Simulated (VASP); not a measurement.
# PbSe (I4mm) in VASP: single point with PBE+D3(BJ)

Aim: the single point of PbSe with PBE+D3(BJ).

Everything below comes from runs of VASP 6.6.1. Logs are shortened: lines on timing, memory, paths and dates and some standing lists are left out, and cuts for length are marked.

### Step 1. The cell of the first run

The structure is tetragonal, space group I4mm (No. 107). Conventional cell: a = 4.331 Å, b = 4.331 Å, c = 6.124 Å, α = 90.00°, β = 90.00°, γ = 90.00°. Within 3.9 Å of Pb (site symmetry 4mm) lie 6 Se at 2.99 to 3.14 Å. Se (site symmetry 4mm) has 6 Pb at 2.99 to 3.14 Å within 3.9 Å.

### Step 2. Single point, PBE+D3(BJ)

INCAR

```
PREC = Accurate
ENCUT = 520
EDIFF = 1E-6
ISMEAR = 0
SIGMA = 0.03
LREAL = F
LASPH = T
NELM = 80
ALGO = Normal
ISIF = 2
LWAVE = F
LCHARG = T
GGA = PE
IVDW = 12
LELF = T
LVHAR = T
NBANDS = 17
```

KPOINTS

```
regular mesh
0
Gamma
  10 10 10
```

POSCAR

```
PbSe
1.0
    0.0000000000      3.0621500000      3.0621500000
    3.0621500000      0.0000000000      3.0621500000
    3.0621500000      3.0621500000      0.0000000000
Pb Se
1 1
Direct
   -0.0122462975     -0.0122462975      0.0122462975
    0.5000000000      0.5000000000      0.5000000000
```

Potentials or basis: VASP PAW PBE potentials, release 64 (Pb_d, Se).

On the command line:

```
$ cat potpaw_PBE.64/Pb_d/POTCAR potpaw_PBE.64/Se/POTCAR > POTCAR
$ mpirun -np 1 vasp_std > vasp.out
```

OUTCAR:

```text
PREC = Accurate
   ENCUT = 520
   EDIFF = 1E-6
   ISMEAR = 0
   LREAL = F
   LASPH = T
   NELM = 80
   ISIF = 2
   GGA = PE
   IVDW = 12
 IVDW          = 12

 ion  position               nearest neighbor table
   1  0.988  0.988  0.012-   2 2.99   2 3.06   2 3.06   2 3.06   2 3.06   2 3.14
   2  0.500  0.500  0.500-   1 2.99   1 3.06   1 3.06   1 3.06   1 3.06   1 3.14

  LATTYP: Found a face centered cubic cell.
 ALAT       =     6.1243000000

  Lattice vectors:

 A1 = (   0.0000000000,   3.0621500000,   3.0621500000)
 A2 = (   3.0621500000,   0.0000000000,   3.0621500000)
 A3 = (   3.0621500000,   3.0621500000,   0.0000000000)

Analysis of symmetry for initial positions (statically):
=====================================================================
 Subroutine PRICEL returns:
 Original cell was already a primitive cell.

 Routine SETGRP: Setting up the symmetry group for a
 face centered cubic supercell.

 Subroutine GETGRP returns: Found  8 space group operations
 (whereof  8 operations were pure point group operations)
 out of a pool of 48 trial point group operations.

The static configuration has the point symmetry C_4v.

Analysis of symmetry for dynamics (positions and initial velocities):
=====================================================================
 Subroutine PRICEL returns:
 Original cell was already a primitive cell.

 Routine SETGRP: Setting up the symmetry group for a
 face centered cubic supercell.

 Subroutine GETGRP returns: Found  8 space group operations
 (whereof  8 operations were pure point group operations)
 out of a pool of 48 trial point group operations.

The dynamic configuration has the point symmetry C_4v.

 Subroutine INISYM returns: Found  8 space group operations
 (whereof  8 operations are pure point group operations),
 and found     1 'primitive' translations

----------------------------------------------------------------------------------------

                                     Primitive cell

  volume of cell :      57.4261

  direct lattice vectors                    reciprocal lattice vectors
     0.000000000  3.062150000  3.062150000    -0.163283967  0.163283967  0.163283967
     3.062150000  0.000000000  3.062150000     0.163283967 -0.163283967  0.163283967
     3.062150000  3.062150000  0.000000000     0.163283967  0.163283967 -0.163283967

  length of vectors
     4.330534060  4.330534060  4.330534060     0.282816127  0.282816127  0.282816127

  position of ions in fractional coordinates (direct lattice)
     0.987753703  0.987753703  0.012246297
     0.500000000  0.500000000  0.500000000

  ion indices of the primitive-cell ions
   primitive index   ion index
                 1           1
                 2           2

----------------------------------------------------------------------------------------

 KPOINTS: regular mesh

Automatic generation of k-mesh.
 Grid dimensions read from file:
 generate k-points for:   10   10   10

 Generating k-lattice:

  Cartesian coordinates                     Fractional coordinates (reciprocal lattice)
    -0.016328397  0.016328397  0.016328397     0.100000000  0.000000000  0.000000000
     0.016328397 -0.016328397  0.016328397     0.000000000  0.100000000  0.000000000
     0.016328397  0.016328397 -0.016328397     0.000000000  0.000000000  0.100000000

  Length of vectors
     0.028281613  0.028281613  0.028281613

  Shift w.r.t. Gamma in fractional coordinates (k-lattice)
     0.000000000  0.000000000  0.000000000

 Subroutine IBZKPT returns following result:
 ===========================================

 Found    102 irreducible k-points:

 Following reciprocal coordinates:
            Coordinates               Weight
  0.000000  0.000000  0.000000      1.000000
  0.100000  0.000000  0.000000      8.000000
  0.200000  0.000000  0.000000      8.000000
  0.300000  0.000000  0.000000      8.000000
  0.400000  0.000000  0.000000      8.000000
  0.500000  0.000000  0.000000      4.000000
[... 16 lines left out ...]
 -0.100000  0.100000  0.000000      4.000000
  0.000000 -0.100000  0.100000      8.000000
 [... further k-points ...]
   k-points           NKPTS =    102   k-points in BZ     NKDIM =    102   number of bands    NBANDS=     17
   number of dos      NEDOS =    301   number of ions     NIONS =      2
   total plane-waves  NPLWV =  32768
   dimension x,y,z NGX =    32 NGY =   32 NGZ =   32
   dimension x,y,z NGXF=    64 NGYF=   64 NGZF=   64
   ions per type =               1   1
   NGX,Y,Z   is equivalent  to a cutoff of  12.28, 12.28, 12.28 a.u.
   NGXF,Y,Z  is equivalent  to a cutoff of  24.57, 24.57, 24.57 a.u.
 SYSTEM =  unknown system
   PREC   = accura    normal or accurate (medium, high low for compatibility)
   ISTART =      0    job   : 0-new  1-cont  2-samecut
   ICHARG =      2    charge: 1-file 2-atom 10-const
   ISPIN  =      1    spin polarized calculation?
   LNONCOLLINEAR =      F non collinear calculations
   LSORBIT =      F    spin-orbit coupling
   LASPH  =      T    aspherical Exc in radial PAW
   ENCUT  =  520.0 eV  38.22 Ry    6.18 a.u.   8.05  8.05  8.05*2*pi/ulx,y,z
   NELM   =     80;   NELMIN=  2; NELMDL= -5     # of ELM steps
   EDIFF  = 0.1E-05   stopping-criterion for ELM
   LREAL  =      F    real-space projection
   EDIFFG = 0.1E-04   stopping-criterion for IOM
   NSW    =      0    number of steps for IOM
   IBRION =     -1    ionic relax: 0-MD 1-quasi-New 2-CG
   NFREE  =      0    steps in history (QN), initial steepest desc. (CG)
   ISIF   =      2    stress and relaxation
   ISYM   =      2    0-nonsym 1-usesym 2-fastsym
   POTIM  = 0.5000    time-step for ionic-motion
   TEBEG  =    0.0;   TEEND  =   0.0 temperature during run
   PSTRESS=    0.0 pullay stress
   NELECT =      20.0000    total number of electrons
   NUPDOWN=      -1.0000    fix difference up-down
   EMIN   =  10.00;   EMAX   =-10.00  energy-range for DOS
   EFERMI =   0.00;   METHOD = LEGACY
   ISMEAR =     0;   SIGMA  =   0.03  broadening in eV -4-tet -1-fermi 0-gaus
   EFERMI_NEDOS =   21; number of points for ismear=-14 and -15
   IALGO  =     38    algorithm
   IMIX   =      4    mixing-type and parameters
     AMIX     =   0.40;   BMIX     =  1.00
     AMIX_MAG =   1.60;   BMIX_MAG =  1.00
  volume/ion in A,a.u.               =      28.71       193.77
  Fermi-wavevector in a.u.,A,eV,Ry     =   1.151812  2.176610 18.050462  1.326672
  Thomas-Fermi vector in A             =   2.288467
   LORBIT       =      0    0 simple, 1 ext, 2 COOP (PROOUT), +10 PAW based schemes
   GGA     = PE    functional components
   LHFCALC =     F    Hartree Fock is set to
   AEXX    =    0.0000 exact exchange contribution
   IVDW    =    12    specifies the selected vdW correction
   LEPSILON=     F    determine dielectric tensor
   LRPA    =     F    only Hartree local field effects (RPA)
 non-spin polarized calculation
 Gauss-broadening in eV      SIGMA  =   0.03
  energy-cutoff  :      520.00
  volume of cell :       57.43
 maximum number of plane-waves:      1572
   NGX = 17   NGY = 17   NGZ = 17

 number of electron      20.0000001 magnetization

 Free energy of the ion-electron system (eV)
  ---------------------------------------------------
  ext. energy  EPLUGINS =         0.00000000
  ---------------------------------------------------
  free energy    TOTEN  =        -8.17692876 eV

  energy without entropy =       -8.17692876  energy(sigma->0) =       -8.17692876

 E-fermi :   5.2138     XC(G=0):  -9.5220

 val. band max:        5.0153454518   @ k =   0.5000   0.0000   0.0000
 cond. band min:       5.3872603000   @ k =   0.5000   0.0000   0.0000
 fundamental gap:      0.3719148482
 Fermi energy:         5.2138273692

 k-point     1 :       0.0000    0.0000    0.0000
  band No.  band energies     occupation
      1     -11.7807      2.00000
      2     -11.7795      2.00000
      3     -11.7795      2.00000
      4     -11.7765      2.00000
      5     -11.7763      2.00000
      6      -8.5371      2.00000
[... 9 lines left out ...]
     16      11.6064      0.00000
     17      13.2294      0.00000

 k-point     2 :       0.1000    0.0000    0.0000
  band No.  band energies     occupation
      1     -11.7804      2.00000
      2     -11.7798      2.00000
      3     -11.7793      2.00000
      4     -11.7758      2.00000
      5     -11.7756      2.00000
      6      -8.4609      2.00000
[... 9 lines left out ...]
     16      11.8167      0.00000
     17      14.0170      0.00000

 k-point     3 :       0.2000    0.0000    0.0000
  band No.  band energies     occupation
      1     -11.7858      2.00000
      2     -11.7855      2.00000
      3     -11.7787      2.00000
      4     -11.7682      2.00000
      5     -11.7677      2.00000
      6      -8.2442      2.00000
[... 9 lines left out ...]
     16      12.3787      0.00000
     17      15.4621      0.00000

 k-point     4 :       0.3000    0.0000    0.0000
  band No.  band energies     occupation
      1     -11.7934      2.00000
      2     -11.7929      2.00000
      3     -11.7778      2.00000
      4     -11.7582      2.00000
      5     -11.7576      2.00000
      6      -7.9295      2.00000
[... 9 lines left out ...]
     16      13.2487      0.00000
     17      16.8344      0.00000
[... 343 lines left out ...]
      1     -11.7905      2.00000
      2     -11.7878      2.00000
      3     -11.7784      2.00000
      4     -11.7682      2.00000
      5     -11.7602      2.00000
      6      -8.0839      2.00000
[... 9 lines left out ...]
     16      13.5501      0.00000
     17      14.9748      0.00000

 k-point    23 :      -0.1000    0.1000    0.0000
  band No.  band energies     occupation
      1     -11.7830      2.00000
      2     -11.7824      2.00000
      3     -11.7790      2.00000
      4     -11.7749      2.00000
      5     -11.7694      2.00000
      6      -8.3371      2.00000
[... 9 lines left out ...]
     16      12.5792      0.00000
     17      14.0892      0.00000

 k-point    24 :       0.0000   -0.1000    0.1000
  band No.  band energies     occupation
      1     -11.7834      2.00000
      2     -11.7814      2.00000
      3     -11.7799      2.00000
      4     -11.7755      2.00000
      5     -11.7685      2.00000
      6      -8.3369      2.00000
[... 9 lines left out ...]
     16      12.5736      0.00000
     17      14.0886      0.00000

 [... further k-points ...]

------------------------ aborting loop because EDIFF is reached ----------------------------------------

 Edisp (eV)   -0.73550

 E8    (eV) :    -0.3432

  FORCE on cell =-STRESS in cart. coord.  units (eV):
  Direction    XX          YY          ZZ          XY          YZ          ZX
  --------------------------------------------------------------------------------------
  -------------------------------------------------------------------------------------
  Total       0.08090     0.08090     0.16688     0.00000    -0.00000     0.00000
  in kB       2.25699     2.25699     4.65598     0.00000    -0.00000     0.00000
  external pressure =        3.06 kB  Pullay stress =        0.00 kB

 VOLUME and BASIS-vectors are now :
 -----------------------------------------------------------------------------
  energy-cutoff  :      520.00
  volume of cell :       57.43
      direct lattice vectors                 reciprocal lattice vectors
     0.000000000  3.062150000  3.062150000    -0.163283967  0.163283967  0.163283967
     3.062150000  0.000000000  3.062150000     0.163283967 -0.163283967  0.163283967
     3.062150000  3.062150000  0.000000000     0.163283967  0.163283967 -0.163283967

 POSITION                                       TOTAL-FORCE (eV/Angst)
 -----------------------------------------------------------------------------------
      3.06215      3.06215      6.04930         0.000000      0.000000      0.053870
      3.06215      3.06215      3.06215         0.000000      0.000000     -0.053870
 -----------------------------------------------------------------------------------
    total drift:                               -0.000000     -0.000000      0.000215

  FREE ENERGIE OF THE ION-ELECTRON SYSTEM (eV)
  ---------------------------------------------------
  free  energy   TOTEN  =        -8.9124272215 eV

  energy  without entropy=       -8.9124272215  energy(sigma->0) =       -8.91242722
```

It took 28 s on 1 thread of Intel Xeon 6975P-C (Granite Rapids), shared host; peak memory 0.25 GiB.

What came out:

```
Free energy                : -8.9124 eV
Pressure                   : 0.3 GPa
Largest force              : 0.054 eV/Å
Band gap on the k mesh     : 0.37 eV
Dispersion energy per atom : -0.368 eV
```

Forces on the atoms (eV/Å):
```
Pb   0.000  0.000  0.054
Se   0.000  0.000 -0.054
```

Stress tensor (GPa, compression positive):
```
0.23 0.00 0.00
0.00 0.23 0.00
0.00 0.00 0.47
```

Levels at points of the mesh, in eV from the valence-band top:
```csv
k point,band 6,band 7,band 8,band 9,band 10,band 11,band 12,band 13,band 14,band 15
"(0.00, 0.00, 0.00)",-13.55,-6.27,-1.85,-1.83,-1.83,4.71,4.71,4.75,6.55,6.59
"(0.50, 0.00, 0.00)",-12.49,-8.76,-1.45,-1.43,0.00,0.37,1.74,1.77,8.57,10.19
"(0.50, 0.50, 0.00)",-12.12,-7.38,-4.91,-3.19,-3.19,3.74,5.64,5.64,6.09,11.32
"(0.00, 0.50, 0.50)",-12.12,-7.34,-4.94,-3.19,-3.18,3.69,5.66,5.69,6.08,11.32
```

Caveat: the cell differs from its parent crystal (all Pb atoms moved +0.075 Å, as atom 1 towards its neighbour atom 2 (Se) at 3.062 Å); spin-orbit coupling is left out, which moves the levels of the heavy elements.
